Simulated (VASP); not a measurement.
# Si in VASP: further runs, part 2 of 3

VASP 6.6.1. Earlier steps stand in the parts before.

### Step 3. Single point, PBE (strained)

File INCAR:

```
SYSTEM = Si
PREC = Accurate
ENCUT = 520
EDIFF = 1E-7
ISMEAR = 0
SIGMA = 0.02
LREAL = .False.
LASPH = .True.
NELM = 80
ALGO = Normal
ISIF = 2
LWAVE = .False.
LCHARG = .True.
GGA = PE
LELF = .True.
LVHAR = .True.
NBANDS = 11
```

File KPOINTS:

```
Automatic mesh
0
Gamma
  10 10 10
  0 0 0
```

File POSCAR:

```
Si
1.0
    0.0000000000      2.7019198047      2.7019198047
    2.7019198047      0.0000000000      2.7019198047
    2.7019198047      2.7019198047      0.0000000000
Si
2
Direct
    0.5000000000      0.5000000000      0.5000000000
    0.7500000000      0.7500000000      0.7500000000
```

Potentials or basis: VASP PAW PBE potentials, release 64 (Si).

Run with:

```console
cat potpaw_PBE.64/Si/POTCAR > POTCAR
mpirun -np 1 vasp_std > vasp.out
```

OUTCAR:

```text
SYSTEM = Si
   PREC = Accurate
   ENCUT = 520
   EDIFF = 1E-7
   ISMEAR = 0
   LREAL = .False.
   LASPH = .True.
   NELM = 80
   ISIF = 2
   GGA = PE

 ion  position               nearest neighbor table
   1  0.500  0.500  0.500-   2 2.34   2 2.34   2 2.34   2 2.34
   2  0.750  0.750  0.750-   1 2.34   1 2.34   1 2.34   1 2.34

  LATTYP: Found a face centered cubic cell.
 ALAT       =     5.4038396094

  Lattice vectors:

 A1 = (   0.0000000000,   2.7019198047,   2.7019198047)
 A2 = (   2.7019198047,   0.0000000000,   2.7019198047)
 A3 = (   2.7019198047,   2.7019198047,   0.0000000000)

Analysis of symmetry for initial positions (statically):
=====================================================================
 Subroutine PRICEL returns:
 Original cell was already a primitive cell.

 Routine SETGRP: Setting up the symmetry group for a
 face centered cubic supercell.

 Subroutine GETGRP returns: Found 48 space group operations
 (whereof 24 operations were pure point group operations)
 out of a pool of 48 trial point group operations.

The static configuration has the point symmetry T_d .
 The point group associated with its full space group is O_h .

Analysis of symmetry for dynamics (positions and initial velocities):
=====================================================================
 Subroutine PRICEL returns:
 Original cell was already a primitive cell.

 Routine SETGRP: Setting up the symmetry group for a
 face centered cubic supercell.

 Subroutine GETGRP returns: Found 48 space group operations
 (whereof 24 operations were pure point group operations)
 out of a pool of 48 trial point group operations.

The dynamic configuration has the point symmetry T_d .
 The point group associated with its full space group is O_h .

 Subroutine INISYM returns: Found 48 space group operations
 (whereof 24 operations are pure point group operations),
 and found     1 'primitive' translations

----------------------------------------------------------------------------------------

                                     Primitive cell
[... 114 lines left out ...]
  Thomas-Fermi vector in A             =   2.091214
   LORBIT       =      0    0 simple, 1 ext, 2 COOP (PROOUT), +10 PAW based schemes
   GGA     = PE    functional components
   LHFCALC =     F    Hartree Fock is set to
   AEXX    =    0.0000 exact exchange contribution
   IVDW    =     0    specifies the selected vdW correction
   LEPSILON=     F    determine dielectric tensor
   LRPA    =     F    only Hartree local field effects (RPA)
 non-spin polarized calculation
 Gauss-broadening in eV      SIGMA  =   0.02
  energy-cutoff  :      520.00
  volume of cell :       39.45
 maximum number of plane-waves:      1073
   NGX = 15   NGY = 15   NGZ = 15

 number of electron       8.0000001 magnetization

 Free energy of the ion-electron system (eV)
  ---------------------------------------------------
  ext. energy  EPLUGINS =         0.00000000
  ---------------------------------------------------
  free energy    TOTEN  =       -10.83422896 eV

  energy without entropy =      -10.83422896  energy(sigma->0) =      -10.83422896

 E-fermi :   6.1156     XC(G=0):  -9.4673

 val. band max:        5.9775425029   @ k =   0.0000   0.0000   0.0000
 cond. band min:       6.5329596033   @ k =   0.4000   0.4000   0.0000
 fundamental gap:      0.5554171004
 Fermi energy:         6.1156193388

 k-point     1 :       0.0000    0.0000    0.0000
  band No.  band energies     occupation
      1      -6.0829      2.00000
      2       5.9775      2.00000
      3       5.9775      2.00000
      4       5.9775      2.00000
      5       8.5492      0.00000
      6       8.5492      0.00000
      7       8.5492      0.00000
      8       9.5240      0.00000
      9      13.7048      0.00000
     10      13.7048      0.00000
     11      13.9972      0.00000
[... 309 lines left out ...]
 k-point    24 :       0.4000    0.3000    0.0000
  band No.  band energies     occupation
      1      -3.8921      2.00000
      2       0.5412      2.00000
      3       3.0817      2.00000
      4       3.5117      2.00000
      5       7.0097      0.00000
      6       8.2073      0.00000
      7      13.0076      0.00000
      8      13.1033      0.00000
      9      16.4926      0.00000
     10      16.9245      0.00000
     11      18.2414      0.00000

 [... further k-points ...]
[... 5 lines left out ...]
  --------------------------------------------------------------------------------------
  -------------------------------------------------------------------------------------
  Total        0.8451618      0.8451618      0.8451618      0.0000000      0.0000000      0.0000000
  in kB       34.3244086     34.3244086     34.3244086      0.0000000      0.0000000      0.0000000
  external PRESSURE =      34.3244086 kB  Pullay stress =       0.0000000 kB

 VOLUME and BASIS-vectors are now :
 -----------------------------------------------------------------------------
  energy-cutoff  :      520.00
  volume of cell :       39.45
      direct lattice vectors                 reciprocal lattice vectors
     0.000000000  2.701919805  2.701919805    -0.185053605  0.185053605  0.185053605
     2.701919805  0.000000000  2.701919805     0.185053605 -0.185053605  0.185053605
     2.701919805  2.701919805  0.000000000     0.185053605  0.185053605 -0.185053605

 POSITION                                       TOTAL-FORCE (eV/Angst)
 -----------------------------------------------------------------------------------
      2.70192      2.70192      2.70192        -0.000000     -0.000000      0.000000
      4.05288      4.05288      4.05288         0.000000      0.000000     -0.000000
 -----------------------------------------------------------------------------------
    total drift:                                0.000000      0.000000     -0.000000

  FREE ENERGIE OF THE ION-ELECTRON SYSTEM (eV)
  ---------------------------------------------------
  free  energy   TOTEN  =       -10.8342289609 eV

  energy  without entropy=      -10.8342289609  energy(sigma->0) =      -10.83422896
```

OSZICAR:

```text
N       E                     dE             d eps       ncg     rms          rms(c)
DAV:   1     0.804556754064E+01    0.80456E+01   -0.34330E+03  1034   0.597E+02
DAV:   2    -0.104987399492E+02   -0.18544E+02   -0.17872E+02  1361   0.859E+01
DAV:   3    -0.110195324434E+02   -0.52079E+00   -0.51956E+00  1341   0.129E+01
DAV:   4    -0.110232735474E+02   -0.37411E-02   -0.37406E-02  1229   0.136E+00
DAV:   5    -0.110233090271E+02   -0.35480E-04   -0.35479E-04  1301   0.122E-01    0.498E+00
DAV:   6    -0.108920069917E+02    0.13130E+00   -0.76075E-02  1166   0.113E+00    0.304E+00
DAV:   7    -0.108327667243E+02    0.59240E-01   -0.14437E-01  1180   0.167E+00    0.198E-01
DAV:   8    -0.108340055258E+02   -0.12388E-02   -0.61939E-03  1175   0.426E-01    0.823E-02
DAV:   9    -0.108342026278E+02   -0.19710E-03   -0.18673E-04  1263   0.847E-02    0.609E-02
DAV:  10    -0.108342283708E+02   -0.25743E-04   -0.22449E-05  1234   0.273E-02    0.646E-03
DAV:  11    -0.108342287918E+02   -0.42098E-06   -0.20165E-06  1243   0.738E-03    0.336E-03
DAV:  12    -0.108342289157E+02   -0.12387E-06   -0.44053E-07  1194   0.417E-03    0.220E-03
DAV:  13    -0.108342289609E+02   -0.45262E-07   -0.48511E-09   733   0.467E-04
   1 F= -.10834229E+02 E0= -.10834229E+02  d E =-.675734E-25
```

It took 30 s on 1 thread of Intel Xeon 6975P-C, shared host; peak memory 0.15 GiB.

What came out:

| Item | Value |
| --- | --- |
| Free energy | -10.8342 eV |
| Pressure | 3.4 GPa |
| Band gap on the k mesh | 0.56 eV, indirect (least direct gap 2.57 eV) |

Caveat: the cell differs from its parent crystal (strained). A k mesh can miss the band edges.

### Step 4. Single point, PBE (strained)

File INCAR:

```
PREC     = Accurate       # precision mode
ENCUT    = 520            # plane-wave cutoff, eV
EDIFF    = 1E-6           # SCF threshold, eV
ISMEAR   = 0              # smearing method
SIGMA    = 0.02           # smearing width, eV
LREAL    = False          # projectors in reciprocal space
LASPH    = True           # aspherical terms in the spheres
NELM     = 60             # most SCF steps
ALGO     = Normal         # electronic algorithm
ISIF     = 2              # what is computed and relaxed
LWAVE    = False          # write WAVECAR
LCHARG   = True           # write CHGCAR
GGA      = PE             # functional
LELF     = True           # ELF
LVHAR    = True         
NBANDS   = 11             # bands
```

File KPOINTS:

```
Automatic mesh
0
Gamma
  10 10 10
```

File POSCAR:

```
Si
1.0
    0.0000000000      2.8291938836      2.8291938836
    2.8291938836      0.0000000000      2.8291938836
    2.8291938836      2.8291938836      0.0000000000
Si
2
Direct
    0.5000000000      0.5000000000      0.5000000000
    0.7500000000      0.7500000000      0.7500000000
```

Potentials or basis: VASP PAW PBE potentials, release 64 (Si).

Run with:

```console
cat potpaw_PBE.64/Si/POTCAR > POTCAR
mpirun -np 1 vasp_std > vasp.out
```

OUTCAR:

```text
PREC = Accurate
   ENCUT = 520
   EDIFF = 1E-6
   ISMEAR = 0
   LREAL = False
   LASPH = True
   NELM = 60
   ISIF = 2
   GGA = PE

 ion  position               nearest neighbor table
   1  0.500  0.500  0.500-   2 2.45   2 2.45   2 2.45   2 2.45
   2  0.750  0.750  0.750-   1 2.45   1 2.45   1 2.45   1 2.45

  LATTYP: Found a face centered cubic cell.
 ALAT       =     5.6583877672

  Lattice vectors:

 A1 = (   0.0000000000,   2.8291938836,   2.8291938836)
 A2 = (   2.8291938836,   0.0000000000,   2.8291938836)
 A3 = (   2.8291938836,   2.8291938836,   0.0000000000)

Analysis of symmetry for initial positions (statically):
=====================================================================
 Subroutine PRICEL returns:
 Original cell was already a primitive cell.

 Routine SETGRP: Setting up the symmetry group for a
 face centered cubic supercell.

 Subroutine GETGRP returns: Found 48 space group operations
 (whereof 24 operations were pure point group operations)
 out of a pool of 48 trial point group operations.

The static configuration has the point symmetry T_d .
 The point group associated with its full space group is O_h .

Analysis of symmetry for dynamics (positions and initial velocities):
=====================================================================
 Subroutine PRICEL returns:
 Original cell was already a primitive cell.

 Routine SETGRP: Setting up the symmetry group for a
 face centered cubic supercell.

 Subroutine GETGRP returns: Found 48 space group operations
 (whereof 24 operations were pure point group operations)
 out of a pool of 48 trial point group operations.

The dynamic configuration has the point symmetry T_d .
 The point group associated with its full space group is O_h .

 Subroutine INISYM returns: Found 48 space group operations
 (whereof 24 operations are pure point group operations),
 and found     1 'primitive' translations

----------------------------------------------------------------------------------------
[... 116 lines left out ...]
  Thomas-Fermi vector in A             =   2.043635
   LORBIT       =      0    0 simple, 1 ext, 2 COOP (PROOUT), +10 PAW based schemes
   GGA     = PE    functional components
   LHFCALC =     F    Hartree Fock is set to
   AEXX    =    0.0000 exact exchange contribution
   IVDW    =     0    specifies the selected vdW correction
   LEPSILON=     F    determine dielectric tensor
   LRPA    =     F    only Hartree local field effects (RPA)
 non-spin polarized calculation
 Gauss-broadening in eV      SIGMA  =   0.02
  energy-cutoff  :      520.00
  volume of cell :       45.29
 maximum number of plane-waves:      1243
 NGX is ok and might be reduce to    30
   NGX = 15   NGY = 15   NGZ = 15

 number of electron       8.0000000 magnetization

 Free energy of the ion-electron system (eV)
  ---------------------------------------------------
  ext. energy  EPLUGINS =         0.00000000
  ---------------------------------------------------
  free energy    TOTEN  =       -10.73977690 eV

  energy without entropy =      -10.73977690  energy(sigma->0) =      -10.73977690

 E-fermi :   4.7949     XC(G=0):  -8.9333

 val. band max:        4.6475683418   @ k =   0.0000   0.0000   0.0000
 cond. band min:       5.4218445164   @ k =   0.4000   0.4000   0.0000
 fundamental gap:      0.7742761746
 Fermi energy:         4.7948686716

 k-point     1 :       0.0000    0.0000    0.0000
  band No.  band energies     occupation
      1      -6.5074      2.00000
      2       4.6476      2.00000
      3       4.6476      2.00000
      4       4.6476      2.00000
      5       6.6618      0.00000
      6       7.1536      0.00000
      7       7.1536      0.00000
      8       7.1536      0.00000
      9      12.1410      0.00000
     10      12.2948      0.00000
     11      12.2948      0.00000
[... 309 lines left out ...]
 k-point    24 :       0.4000    0.3000    0.0000
  band No.  band energies     occupation
      1      -4.5715      2.00000
      2      -0.6388      2.00000
      3       2.1308      2.00000
      4       2.4873      2.00000
      5       5.8311      0.00000
      6       6.9735      0.00000
      7      11.0128      0.00000
      8      11.2597      0.00000
      9      14.1372      0.00000
     10      14.7583      0.00000
     11      15.9842      0.00000

 [... further k-points ...]
[... 5 lines left out ...]
  --------------------------------------------------------------------------------------
  -------------------------------------------------------------------------------------
  Total       -2.0541860     -2.0541860     -2.0541860     -0.0000000      0.0000000      0.0000000
  in kB      -72.6661599    -72.6661599    -72.6661599     -0.0000000      0.0000000      0.0000000
  external PRESSURE =     -72.6661599 kB  Pullay stress =       0.0000000 kB

 VOLUME and BASIS-vectors are now :
 -----------------------------------------------------------------------------
  energy-cutoff  :      520.00
  volume of cell :       45.29
      direct lattice vectors                 reciprocal lattice vectors
     0.000000000  2.829193884  2.829193884    -0.176728786  0.176728786  0.176728786
     2.829193884  0.000000000  2.829193884     0.176728786 -0.176728786  0.176728786
     2.829193884  2.829193884  0.000000000     0.176728786  0.176728786 -0.176728786

 POSITION                                       TOTAL-FORCE (eV/Angst)
 -----------------------------------------------------------------------------------
      2.82919      2.82919      2.82919         0.000000      0.000000      0.000000
      4.24379      4.24379      4.24379        -0.000000     -0.000000     -0.000000
 -----------------------------------------------------------------------------------
    total drift:                                0.000000     -0.000000     -0.000000

  FREE ENERGIE OF THE ION-ELECTRON SYSTEM (eV)
  ---------------------------------------------------
  free  energy   TOTEN  =       -10.7397768998 eV

  energy  without entropy=      -10.7397768998  energy(sigma->0) =      -10.73977690
```

stdout:

```text
POSCAR found type information on POSCAR Si
 POSCAR found :  1 types and       2 ions
 scaLAPACK will be used
 LDA part: xc-table for (Slater+PW92), standard interpolation
 POSCAR, INCAR and KPOINTS ok, starting setup
 FFT: planning ... GRIDC
 FFT: planning ... GRID_SOFT
 FFT: planning ... GRID
 WAVECAR not read
 entering main loop
```

Run time: 49 s. Hardware: 1 thread of Intel Xeon 6975P-C, shared host; peak memory 0.16 GiB.

What came out:

- Free energy: -10.7398 eV
- Pressure: -7.3 GPa
- Band gap on the k mesh: 0.77 eV, indirect (least direct gap 2.01 eV)

Caveat: the cell differs from its parent crystal (strained). A k mesh can miss the band edges.

(Part 2 of 3 ends here.)
